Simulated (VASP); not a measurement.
Write the native input for VASP 6.6.1 that does the following.

```yaml
Task: single point
Functional: PBE
Potentials_or_basis: VASP PAW PBE potentials, release 64 (Hg, Te)
Cutoff: 500 eV
k_mesh: 12 × 12 × 12
Occupations: gaussian, width 0.1 eV
Spin: no spin polarisation
Dipole_correction: no
Further_INCAR_settings: ALGO = Normal; EDIFF = 1e-06; NBANDS = 16
```

The structure of HgTe lies in POSCAR:

```
HgTe
1.0
    0.0000000000      3.3254363855      3.3254363855
    3.3254363855      0.0000000000      3.3254363855
    3.3254363855      3.3254363855      0.0000000000
Hg Te
1 1
Direct
    0.0000000000      0.0000000000      0.0000000000
    0.2500000000      0.2500000000      0.2500000000
```

The input as run:

INCAR

```
PREC = Accurate
ENCUT = 500
EDIFF = 1E-6
ISMEAR = 0
SIGMA = 0.1
LREAL = F
LASPH = T
NELM = 120
ALGO = Normal
ISIF = 2
LWAVE = F
LCHARG = F
GGA = PE
NBANDS = 16
GGA_COMPAT = F
```

KPOINTS

```
regular mesh
0
Gamma
  12 12 12
```

Potentials or basis: VASP PAW PBE potentials, release 64 (Hg, Te).

The run is started by

```bash
$ cat potpaw_PBE.64/Hg/POTCAR potpaw_PBE.64/Te/POTCAR > POTCAR
$ mpirun -np 1 vasp_std > vasp.out
```

It gave:

```yaml
Pressure: 0.0 GPa
Band_gap_on_the_k_mesh: zero (filled and empty bands touch)
```

Caveat: semilocal functionals underestimate gaps, and a narrow one can read as zero; spin-orbit coupling is left out, which moves the levels of the heavy elements.

Wall time 47 s on 1 thread of Intel Xeon 8481C, with other jobs on the host, peak memory 0.26 GiB.
